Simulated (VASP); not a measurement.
BeSn2S3, 6 atoms in the cell. It takes space group P6/mmm (No. 191, hexagonal). Conventional cell: a = 5.208 Å, b = 5.208 Å, c = 8.329 Å, α = 90.00°, β = 90.00°, γ = 120.00°. Within 2.6 Å of Be (site symmetry 6/mmm) lie 2 S at 1.93 Å. Within 4.0 Å of Sn (site symmetry -6m2) lie 3 Be at 3.01 Å and 3 Sn at 3.01 Å and 6 S at 3.57 Å. Within 2.6 Å of S (site symmetry 6mm) lie 1 Be at 1.93 Å and 1 S at 2.24 Å. Within 3.0 Å of S (site symmetry 6/mmm) lie 2 S at 2.24 Å. The cell was generated, and may not be a known phase.

```yaml
Program: VASP 6.6.1
Task: single point
Functional: PBE
Potentials_or_basis: VASP PAW PBE potentials, release 64 (Be, Sn_d, S)
Cutoff: 600 eV
k_mesh: 3 × 3 × 2
Occupations: gaussian, width 0.15 eV
Spin: no spin polarisation
Dipole_correction: no
Further_INCAR_settings: ALGO = Normal; EDIFF = 1e-06; NBANDS = 33
```

Potentials or basis: VASP PAW PBE potentials, release 64 (Be, Sn_d, S).

Run with:

```bash
$ cat potpaw_PBE.64/Be/POTCAR potpaw_PBE.64/Sn_d/POTCAR potpaw_PBE.64/S/POTCAR > POTCAR
$ mpirun -np 1 vasp_std > vasp.out
```

Hardware: 1 thread of Intel Xeon 8481C, with other jobs on the host.

Problem. How long does it take, and how much memory?

Solution. Wall time 51 s on 1 thread of Intel Xeon 8481C (shared host), peak memory 0.36 GiB. Counts: scf iterations 16, k points 6.
